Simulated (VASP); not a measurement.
Runs of VASP 6.6.1 on Ce2O (antifluorite type). The structure is that of space group Fm-3m (No. 225), or close to it. The cells are those of the table. 

| cell | k mesh | gap on the mesh (eV) | pressure (GPa) |
| --- | --- | --- | --- |
| a = 4.209 Å, angles 60.0°, 3 atoms | 11 × 11 × 11 | none | 6.4 |
| a = 4.239 Å, angles 60.0°, 3 atoms | 11 × 11 × 11 | none | 3.9 |
| a = 4.239 Å, angles 60.0°, 3 atoms | 16 × 16 × 16 | none | 4.0 |
| a = 4.353 Å, angles 60.0°, 3 atoms | 11 × 11 × 11 | none | -3.5 |
| a = 4.209 Å, angles 60.0°, 3 atoms | 16 × 16 × 16 | none | 6.4 |
| a = 4.381 Å, angles 60.0°, 3 atoms | 11 × 11 × 11 | none | (b) |
| a = 4.325 Å, angles 60.0°, 3 atoms | 11 × 11 × 11 | none | (a) |

Alike in all rows: task single point; level PBE; potentials or basis VASP PAW PBE potentials, release 64 (Ce, O); no spin polarisation; cutoff (eV) 520; smearing fermi-dirac 0.0612256 eV.

Task: Estimate the missing entries.

Result: (a) -2.0; (b) -4.9.

Caveats: spin-orbit coupling is left out, which moves the levels of the heavy elements; the run has no spin polarisation; semilocal functionals describe open f shells poorly, which spoils levels, moments and volumes; the cell stands under pressure (at least some runs); the cell stands under tension (at least some runs).

A k mesh can miss the band edges, and the runs leave out spin-orbit coupling on Ce.

A gap of «none» marks levels without a gap at the run's occupations.

Cost: 7 timed runs behind this (PBE single point; inputs of 3 atoms) took 84 s to 5.1 min of wall time each (median 2.3 min), on one MPI rank of AMD EPYC 7R43 (Zen 3). Launch command: `mpirun -np 1 vasp_std > vasp.out`. The hosts were shared, so the times are rough.
